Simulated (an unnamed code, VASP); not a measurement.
**Two plane-wave programs on Al**

```
Al
1.0
     8.10484    0.00000    0.00000
     0.00000    8.10484    0.00000
     0.00000    0.00000    8.10484
Al
33
Direct
  0.49980 0.00005 0.00291
  0.75276 0.25305 0.99735
  0.74723 0.00005 0.25003
  0.99983 0.00011 0.01515
  0.24675 0.25315 0.99718
  0.49997 0.50011 0.01514
  0.75281 0.74710 0.99732
  0.25253 0.00004 0.25000
  0.49982 0.24741 0.25001
  0.73495 0.50009 0.25069
  0.49982 0.00004 0.49761
  0.75225 0.25246 0.50270
  0.73495 0.00010 0.75041
  0.99979 0.50004 0.06049
  0.24668 0.74697 0.99715
  0.99990 0.23513 0.25069
  0.26481 0.50006 0.25067
  0.49981 0.75271 0.25003
  0.99994 0.00009 0.48529
  0.24733 0.25260 0.50280
  0.50000 0.50005 0.48528
  0.75228 0.74765 0.50277
  0.26481 0.00010 0.75031
  0.49999 0.23513 0.75036
  0.69115 0.50004 0.74994
  0.99988 0.76499 0.25069
  0.99982 0.50003 0.44247
  0.24728 0.74749 0.50286
  0.99981 0.19115 0.74994
  0.30918 0.50003 0.74991
  0.49998 0.76499 0.75041
  0.99980 0.80919 0.74995
  0.00025 0.50021 0.75189
```

Alike in both runs: functional PBE; k mesh 2 × 2 × 2; occupations gaussian, width 0.1 eV; no spin polarisation.

The unnamed code relaxed the structure, and its values are those at the end. VASP's run is a single point on that final structure, the one shown.

```csv
,VASP,unnamed code
version,VASP 6.6.1,unnamed code
potentials or method,"VASP PAW PBE potentials, release 64 (Al)","scalar-relativistic, plane waves, PAW"
plane-wave cutoff (eV),520,420
valence electrons in the cell,99,99
```

```tsv
	VASP	unnamed code	unnamed code less VASP
rms of the force components (eV/Å)	0.003	0.003	-0.0001
```

The k mesh is coarse, so the values compare programs but aren't converged.

Time and hardware:

|  | unnamed code | VASP |
| --- | --- | --- |
| wall time | 31 s | not given |
| run on | 2 threads | 1 core |
| processor | Intel Xeon Platinum 8488C (Sapphire Rapids) | Intel Xeon 6975P-C (Granite Rapids) |
| launch command | `dft run input.yaml --threads 2 --pin off --max-ram 5120MiB --backend cpu --events-out ev --progress --plain --runs-dir out` | `mpirun -np 1 vasp_std > vasp.out` |

Each time is that of a single run on a shared host, so it is rough. The unnamed code's time covers its whole relaxation, of 6 steps. The unnamed code was a development build.
